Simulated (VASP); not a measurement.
# MnS (Fm-3m) in VASP: notebook, part 2 of 2

VASP 6.6.1. The steps go on from the part before.

## (3) Single point, PBE+D3(BJ), collinear spin, ferromagnetic start

This run uses another cell than the first one, of 15.81 Å³/atom.

Input file INCAR:

```
PREC = Accurate ; ENCUT = 520
EDIFF = 1E-6 ; ISMEAR = -1
SIGMA = 0.05 ; LREAL = False
LASPH = True ; NELM = 150
ALGO = Normal ; ISIF = 2
LWAVE = False ; LCHARG = False
ISPIN = 2 ; MAGMOM = 4 0
LORBIT = 11 ; LMAXMIX = 4
GGA = PE ; IVDW = 12
NBANDS = 20
```

Input file KPOINTS:

```
regular mesh
0
Gamma
  9 9 9
```

Input file POSCAR:

```
MnS
1.0
    0.0000000000      2.5100834076      2.5100834076
    2.5100834076      0.0000000000      2.5100834076
    2.5100834076      2.5100834076      0.0000000000
Mn S
1 1
Direct
    0.0000000000      0.0000000000      0.0000000000
    0.5000000000      0.5000000000      0.5000000000
```

Potentials or basis: VASP PAW PBE potentials, release 64 (Mn_pv, S).

On the command line:

```bash
$ cat potpaw_PBE.64/Mn_pv/POTCAR potpaw_PBE.64/S/POTCAR > POTCAR
$ mpirun -np 1 vasp_std > vasp.out
```

OUTCAR:

```text
PREC = Accurate
   ENCUT = 520
   EDIFF = 1E-6
   ISMEAR = -1
   LREAL = False
   LASPH = True
   NELM = 150
   ISIF = 2
   ISPIN = 2
   LORBIT = 11
   GGA = PE
   IVDW = 12
 IVDW          = 12

 ion  position               nearest neighbor table
   1  0.000  0.000  0.000-   2 2.51   2 2.51   2 2.51   2 2.51   2 2.51   2 2.51
   2  0.500  0.500  0.500-   1 2.51   1 2.51   1 2.51   1 2.51   1 2.51   1 2.51

  LATTYP: Found a face centered cubic cell.
 ALAT       =     5.0201668152

  Lattice vectors:

 A1 = (   0.0000000000,   2.5100834076,   2.5100834076)
 A2 = (   2.5100834076,   0.0000000000,   2.5100834076)
 A3 = (   2.5100834076,   2.5100834076,   0.0000000000)

Analysis of symmetry for initial positions (statically):
=====================================================================
 Subroutine PRICEL returns:
 Original cell was already a primitive cell.

 Routine SETGRP: Setting up the symmetry group for a
 face centered cubic supercell.

 Subroutine GETGRP returns: Found 48 space group operations
 (whereof 48 operations were pure point group operations)
 out of a pool of 48 trial point group operations.

The static configuration has the point symmetry O_h .

Analysis of symmetry for dynamics (positions and initial velocities):
=====================================================================
 Subroutine PRICEL returns:
 Original cell was already a primitive cell.

 Routine SETGRP: Setting up the symmetry group for a
 face centered cubic supercell.

 Subroutine GETGRP returns: Found 48 space group operations
 (whereof 48 operations were pure point group operations)
 out of a pool of 48 trial point group operations.

The dynamic configuration has the point symmetry O_h .

Analysis of structural, dynamic, and magnetic symmetry:
=====================================================================
 Subroutine PRICEL returns:
 Original cell was already a primitive cell.

 Routine SETGRP: Setting up the symmetry group for a
 face centered cubic supercell.

 Subroutine GETGRP returns: Found 48 space group operations
 (whereof 48 operations were pure point group operations)
 out of a pool of 48 trial point group operations.

The overall configuration has the point symmetry O_h .

 Subroutine INISYM returns: Found 48 space group operations
 (whereof 48 operations are pure point group operations),
 and found     1 'primitive' translations

----------------------------------------------------------------------------------------

                                     Primitive cell

  volume of cell :      31.6297

  direct lattice vectors                    reciprocal lattice vectors
     0.000000000  2.510083408  2.510083408    -0.199196568  0.199196568  0.199196568
     2.510083408  0.000000000  2.510083408     0.199196568 -0.199196568  0.199196568
     2.510083408  2.510083408  0.000000000     0.199196568  0.199196568 -0.199196568

  length of vectors
     3.549793998  3.549793998  3.549793998     0.345018576  0.345018576  0.345018576

  position of ions in fractional coordinates (direct lattice)
     0.000000000  0.000000000  0.000000000
     0.500000000  0.500000000  0.500000000

  ion indices of the primitive-cell ions
   primitive index   ion index
[... 64 lines left out ...]
 SYSTEM =  unknown system
   PREC   = accura    normal or accurate (medium, high low for compatibility)
   ISTART =      0    job   : 0-new  1-cont  2-samecut
   ICHARG =      2    charge: 1-file 2-atom 10-const
   ISPIN  =      2    spin polarized calculation?
   LNONCOLLINEAR =      F non collinear calculations
   LSORBIT =      F    spin-orbit coupling
   LASPH  =      T    aspherical Exc in radial PAW
   ENCUT  =  520.0 eV  38.22 Ry    6.18 a.u.   6.60  6.60  6.60*2*pi/ulx,y,z
   NELM   =    150;   NELMIN=  2; NELMDL= -5     # of ELM steps
   EDIFF  = 0.1E-05   stopping-criterion for ELM
   LREAL  =      F    real-space projection
   EDIFFG = 0.1E-04   stopping-criterion for IOM
   NSW    =      0    number of steps for IOM
   IBRION =     -1    ionic relax: 0-MD 1-quasi-New 2-CG
   NFREE  =      0    steps in history (QN), initial steepest desc. (CG)
   ISIF   =      2    stress and relaxation
   ISYM   =      2    0-nonsym 1-usesym 2-fastsym
   POTIM  = 0.5000    time-step for ionic-motion
   TEBEG  =    0.0;   TEEND  =   0.0 temperature during run
   PSTRESS=    0.0 pullay stress
   NELECT =      19.0000    total number of electrons
   NUPDOWN=      -1.0000    fix difference up-down
   EMIN   =  10.00;   EMAX   =-10.00  energy-range for DOS
   EFERMI =   0.00;   METHOD = LEGACY
   ISMEAR =    -1;   SIGMA  =   0.05  broadening in eV -4-tet -1-fermi 0-gaus
   EFERMI_NEDOS =   21; number of points for ismear=-14 and -15
   IALGO  =     38    algorithm
   IMIX   =      4    mixing-type and parameters
     AMIX     =   0.40;   BMIX     =  1.00
     AMIX_MAG =   1.60;   BMIX_MAG =  1.00
  volume/ion in A,a.u.               =      15.81       106.72
  Fermi-wavevector in a.u.,A,eV,Ry     =   1.381321  2.610318 25.960557  1.908047
  Thomas-Fermi vector in A             =   2.506116
   LORBIT       =     11    0 simple, 1 ext, 2 COOP (PROOUT), +10 PAW based schemes
   GGA     = PE    functional components
   LHFCALC =     F    Hartree Fock is set to
   AEXX    =    0.0000 exact exchange contribution
   IVDW    =    12    specifies the selected vdW correction
   LEPSILON=     F    determine dielectric tensor
   LRPA    =     F    only Hartree local field effects (RPA)
 spin polarized calculation
  energy-cutoff  :      520.00
  volume of cell :       31.63
 maximum number of plane-waves:       881
   NGX = 13   NGY = 13   NGZ = 13

 number of electron      19.0000006 magnetization       4.3521955

 Free energy of the ion-electron system (eV)
  ---------------------------------------------------
  ext. energy  EPLUGINS =         0.00000000
  ---------------------------------------------------
  free energy    TOTEN  =       -14.06990391 eV

  energy without entropy =      -14.05909397  energy(sigma->0) =      -14.06449894

 E-fermi :   7.9459     XC(G=0): -11.2098

 val. band max:        7.9456733219   @ k =   0.3333   0.1111   0.0000
 cond. band min:       7.9824536336   @ k =  -0.3333   0.4444   0.1111
 fundamental gap:      0.0367803116
 Fermi energy:         7.9458893865

 spin component 1

 k-point     1 :       0.0000    0.0000    0.0000
  band No.  band energies     occupation
      1     -42.5979      1.00000
      2     -42.5979      1.00000
      3     -42.5979      1.00000
      4      -7.4600      1.00000
      5       4.5273      1.00000
      6       4.5273      1.00000
[... 541 lines left out ...]
     19      23.2622      0.00000
     20      23.2622      0.00000

 [... further k-points ...]

 spin component 2

 k-point     1 :       0.0000    0.0000    0.0000
  band No.  band energies     occupation
      1     -38.3712      1.00000
      2     -38.3712      1.00000
      3     -38.3712      1.00000
      4      -7.1869      1.00000
      5       6.0971      1.00000
      6       6.0971      1.00000
[... 541 lines left out ...]
     19      23.7425      0.00000
     20      23.7425      0.00000

 [... further k-points ...]

------------------------ aborting loop because EDIFF is reached ----------------------------------------

 Edisp (eV)   -0.91346

 E8    (eV) :    -0.3766

  FORCE on cell =-STRESS in cart. coord.  units (eV):
  Direction    XX          YY          ZZ          XY          YZ          ZX
  --------------------------------------------------------------------------------------
  -------------------------------------------------------------------------------------
  Total       0.00258     0.00258     0.00258     0.00000     0.00000    -0.00000
  in kB       0.13090     0.13090     0.13090     0.00000     0.00000    -0.00000
  external pressure =        0.13 kB  Pullay stress =        0.00 kB

 VOLUME and BASIS-vectors are now :
 -----------------------------------------------------------------------------
  energy-cutoff  :      520.00
  volume of cell :       31.63
      direct lattice vectors                 reciprocal lattice vectors
     0.000000000  2.510083408  2.510083408    -0.199196568  0.199196568  0.199196568
     2.510083408  0.000000000  2.510083408     0.199196568 -0.199196568  0.199196568
     2.510083408  2.510083408  0.000000000     0.199196568  0.199196568 -0.199196568

 POSITION                                       TOTAL-FORCE (eV/Angst)
 -----------------------------------------------------------------------------------
      0.00000      0.00000      0.00000         0.000000      0.000000      0.000000
      2.51008      2.51008      2.51008        -0.000000     -0.000000     -0.000000
 -----------------------------------------------------------------------------------
    total drift:                               -0.000000      0.000000      0.000000

  FREE ENERGIE OF THE ION-ELECTRON SYSTEM (eV)
  ---------------------------------------------------
  free  energy   TOTEN  =       -14.9833649093 eV

  energy  without entropy=      -14.9725549728  energy(sigma->0) =      -14.97795994

 total charge

# of ion       s       p       d       tot
------------------------------------------
    1        0.235   6.198   4.990  11.424
    2        1.328   2.418   0.000   3.746
--------------------------------------------------
tot          1.564   8.616   4.990  15.170

 magnetization (x)

# of ion       s       p       d       tot
------------------------------------------
    1        0.053   0.043   3.893   3.989
    2        0.027   0.050   0.000   0.076
--------------------------------------------------
tot          0.080   0.093   3.893   4.066
```

OSZICAR:

```text
N       E                     dE             d eps       ncg     rms          rms(c)
DAV:   1     0.157840088597E+03    0.15784E+03   -0.10079E+04  2800   0.101E+03
DAV:   2    -0.718028214238E+01   -0.16502E+03   -0.15535E+03  2952   0.293E+02
DAV:   3    -0.151331525495E+02   -0.79529E+01   -0.78421E+01  3260   0.692E+01
DAV:   4    -0.152244130645E+02   -0.91261E-01   -0.91199E-01  3116   0.757E+00
DAV:   5    -0.152256556933E+02   -0.12426E-02   -0.12426E-02  3184   0.921E-01    0.128E+01
DAV:   6    -0.142369552779E+02    0.98870E+00   -0.55959E+00  3112   0.293E+01    0.110E+01
DAV:   7    -0.140695454261E+02    0.16741E+00   -0.90384E-01  3072   0.137E+01    0.626E+00
DAV:   8    -0.140739622047E+02   -0.44168E-02   -0.29696E-02  3092   0.151E+00    0.364E+00
DAV:   9    -0.140654926515E+02    0.84696E-02   -0.17393E-02  3168   0.127E+00    0.731E-01
DAV:  10    -0.140700954546E+02   -0.46028E-02   -0.52686E-03  2988   0.644E-01    0.220E-01
DAV:  11    -0.140698478753E+02    0.24758E-03   -0.66686E-04  3116   0.189E-01    0.111E-01
DAV:  12    -0.140698672847E+02   -0.19409E-04   -0.23639E-04  3160   0.986E-02    0.863E-02
DAV:  13    -0.140698938637E+02   -0.26579E-04   -0.69563E-06  3052   0.277E-02    0.573E-02
DAV:  14    -0.140699031158E+02   -0.92521E-05   -0.11591E-05  3076   0.262E-02    0.137E-02
DAV:  15    -0.140699039055E+02   -0.78971E-06   -0.13298E-06  2912   0.101E-02
   1 F= -.14983365E+02 E0= -.14977960E+02  d E =-.108099E-01  mag=     4.3521
```

It took 84 s on 1 thread of Oxide Virtual Turin-like, shared host; peak memory 0.16 GiB.

Results:

```
Free energy                                           : -14.9834 eV
Pressure                                              : 0.0 GPa
Net moment                                            : 4.35 μB per cell
Site moments                                          : Mn +3.99; S +0.08 μB
Valence electrons inside the program's atomic spheres : Mn 11.42; S 3.75
Dispersion energy per atom                            : -0.457 eV
```

Caveat: a cell with one magnetic atom can't hold antiferromagnetic order, which such compounds often take; semilocal functionals often make such compounds metallic where correlation or magnetic order opens a gap, which also shifts bond lengths.

## (4) Single point, PBE, collinear spin, ferromagnetic start

This run uses another cell than the first one, of 17.67 Å³/atom.

Input file INCAR:

```
PREC = Accurate
ENCUT = 520
EDIFF = 1E-6
ISMEAR = 0
SIGMA = 0.014
LREAL = False
LASPH = True
NELM = 150
ALGO = Normal
ISIF = 2
LWAVE = False
LCHARG = False
ISPIN = 2
MAGMOM = 4 0
LORBIT = 11
LMAXMIX = 4
GGA = PE
NBANDS = 20
```

Input file KPOINTS:

```
Automatic mesh
0
Gamma
  9 9 9
```

Input file POSCAR:

```
MnS
1.0
    0.0000000000      2.6045000000      2.6045000000
    2.6045000000      0.0000000000      2.6045000000
    2.6045000000      2.6045000000      0.0000000000
Mn S
1 1
Direct
    0.0000000000      0.0000000000      0.0000000000
    0.5000000000      0.5000000000      0.5000000000
```

On the command line:

```bash
$ cat potpaw_PBE.64/Mn_pv/POTCAR potpaw_PBE.64/S/POTCAR > POTCAR
$ mpirun -np 1 vasp_std > vasp.out
```

Wall time 66 s (1 thread of Oxide Virtual Turin-like, shared host); peak memory 0.16 GiB.

Results (log left out):

- Free energy: -14.0664 eV
- Pressure: -2.9 GPa
- Net moment: 4.72 μB per cell
- Site moments: Mn +4.26; S +0.11 μB
- Valence electrons inside the program's atomic spheres: Mn 11.30; S 3.73

Levels at points of the mesh, in eV from the Fermi level:
Spin up:
```tsv
k point	band 10	band 11	band 12	band 13	band 14	band 15
(0.00, 0.00, 0.00)	-1.86	-1.86	-1.86	1.73	8.61	8.61
```
Spin down:
```tsv
k point	band 5	band 6	band 7	band 8	band 9	band 10
(0.00, 0.00, 0.00)	-1.64	-1.64	-1.64	0.32	0.32	0.32
```

Caveat: a cell with one magnetic atom can't hold antiferromagnetic order, which such compounds often take; semilocal functionals often make such compounds metallic where correlation or magnetic order opens a gap, which also shifts bond lengths. With open d or f shells a metallic result of PBE can be an artefact of self-interaction; +U or a hybrid may open a gap.

## (5) Single point, PBE, collinear spin, ferromagnetic start

This run uses another cell than the first one, of 17.67 Å³/atom.

Input file INCAR:

```
PREC = Accurate
ENCUT = 520
EDIFF = 1E-6
ISMEAR = 0
SIGMA = 0.019000000000000003
LREAL = F
LASPH = T
NELM = 150
ALGO = Fast
ISIF = 2
LWAVE = F
LCHARG = F
ISPIN = 2
MAGMOM = 4 0
LORBIT = 11
LMAXMIX = 4
GGA = PE
NBANDS = 20
```

Input file KPOINTS:

```
regular mesh
0
Gamma
  9 9 9
```

POSCAR is that of step 4.

Potentials or basis: VASP PAW PBE potentials, release 64 (Mn_pv, S).

On the command line:

```bash
$ cat potpaw_PBE.64/Mn_pv/POTCAR potpaw_PBE.64/S/POTCAR > POTCAR
$ mpirun -np 1 vasp_std > vasp.out
```

OUTCAR:

```text
PREC = Accurate
   ENCUT = 520
   EDIFF = 1E-6
   ISMEAR = 0
   LREAL = F
   LASPH = T
   NELM = 150
   ISIF = 2
   ISPIN = 2
   LORBIT = 11
   GGA = PE

 ion  position               nearest neighbor table
   1  0.000  0.000  0.000-   2 2.60   2 2.60   2 2.60   2 2.60   2 2.60   2 2.60
   2  0.500  0.500  0.500-   1 2.60   1 2.60   1 2.60   1 2.60   1 2.60   1 2.60

  LATTYP: Found a face centered cubic cell.
 ALAT       =     5.2090000000

  Lattice vectors:

 A1 = (   0.0000000000,   2.6045000000,   2.6045000000)
 A2 = (   2.6045000000,   0.0000000000,   2.6045000000)
 A3 = (   2.6045000000,   2.6045000000,   0.0000000000)

Analysis of symmetry for initial positions (statically):
=====================================================================
 Subroutine PRICEL returns:
 Original cell was already a primitive cell.

 Routine SETGRP: Setting up the symmetry group for a
 face centered cubic supercell.

 Subroutine GETGRP returns: Found 48 space group operations
[... 751 lines left out ...]
      5       4.9870      1.00000
      6       4.9870      1.00000
[... 541 lines left out ...]
     19      21.7218      0.00000
     20      21.7218      0.00000

 [... further k-points ...]

------------------------ aborting loop because EDIFF is reached ----------------------------------------

  FORCE on cell =-STRESS in cart. coord.  units (eV):
  Direction    XX          YY          ZZ          XY          YZ          ZX
  --------------------------------------------------------------------------------------
  -------------------------------------------------------------------------------------
  Total       -0.6303091     -0.6303091     -0.6303091     -0.0000000      0.0000000      0.0000000
  in kB      -28.5799265    -28.5799265    -28.5799265     -0.0000000      0.0000000      0.0000000
  external PRESSURE =     -28.5799265 kB  Pullay stress =       0.0000000 kB

 VOLUME and BASIS-vectors are now :
 -----------------------------------------------------------------------------
  energy-cutoff  :      520.00
  volume of cell :       35.33
      direct lattice vectors                 reciprocal lattice vectors
     0.000000000  2.604500000  2.604500000    -0.191975427  0.191975427  0.191975427
     2.604500000  0.000000000  2.604500000     0.191975427 -0.191975427  0.191975427
     2.604500000  2.604500000  0.000000000     0.191975427  0.191975427 -0.191975427

 POSITION                                       TOTAL-FORCE (eV/Angst)
 -----------------------------------------------------------------------------------
      0.00000      0.00000      0.00000        -0.000000      0.000000     -0.000000
      2.60450      2.60450      2.60450         0.000000     -0.000000      0.000000
 -----------------------------------------------------------------------------------
    total drift:                               -0.000000      0.000000      0.000000

  FREE ENERGIE OF THE ION-ELECTRON SYSTEM (eV)
  ---------------------------------------------------
  free  energy   TOTEN  =       -14.0664743391 eV

  energy  without entropy=      -14.0662447479  energy(sigma->0) =      -14.06635954

 total charge

# of ion       s       p       d       tot
------------------------------------------
    1        0.215   6.162   4.928  11.305
    2        1.327   2.401   0.000   3.728
--------------------------------------------------
tot          1.542   8.563   4.928  15.033

 magnetization (x)

# of ion       s       p       d       tot
------------------------------------------
    1        0.052   0.039   4.171   4.261
    2        0.027   0.082   0.000   0.108
--------------------------------------------------
tot          0.078   0.120   4.171   4.370
```

It took 98 s on 1 thread of Oxide Virtual Turin-like, shared host; peak memory 0.15 GiB.

What came out:

```
Free energy                                           : -14.0665 eV
Pressure                                              : -2.9 GPa
Net moment                                            : 4.72 μB per cell
Site moments                                          : Mn +4.26; S +0.11 μB
Valence electrons inside the program's atomic spheres : Mn 11.30; S 3.73
```

Caveat: a cell with one magnetic atom can't hold antiferromagnetic order, which such compounds often take; semilocal functionals often make such compounds metallic where correlation or magnetic order opens a gap, which also shifts bond lengths.

## (6) Summary

```tsv
level	cell	smearing	gap on the mesh (eV)	pressure (GPa)	moment (μB)
PBE+D4	a = 3.503 Å, angles 60.0°, 2 atoms	fermi-dirac 0.05 eV	none	0.1	4.12
PBE+D3(BJ)	a = 3.550 Å, angles 60.0°, 2 atoms	fermi-dirac 0.05 eV	none	0.0	4.35
PBE	a = 3.683 Å, angles 60.0°, 2 atoms	gaussian 0.014 eV	none	-2.9	4.72
PBE	a = 3.683 Å, angles 60.0°, 2 atoms	gaussian 0.019 eV	none	-2.9	4.72
```

Alike in all rows: task single point; potentials or basis VASP PAW PBE potentials, release 64 (Mn_pv, S); spin collinear, ferromagnetic start; k mesh 9 × 9 × 9; cutoff (eV) 520.

Caveats: a cell with one magnetic atom can't hold antiferromagnetic order, which such compounds often take; semilocal functionals often make such compounds metallic where correlation or magnetic order opens a gap, which also shifts bond lengths.

Absolute energies hang on the potentials; compare differences alone.

The gap in the log of VASP goes by the Fermi energy; the results here count the filled bands.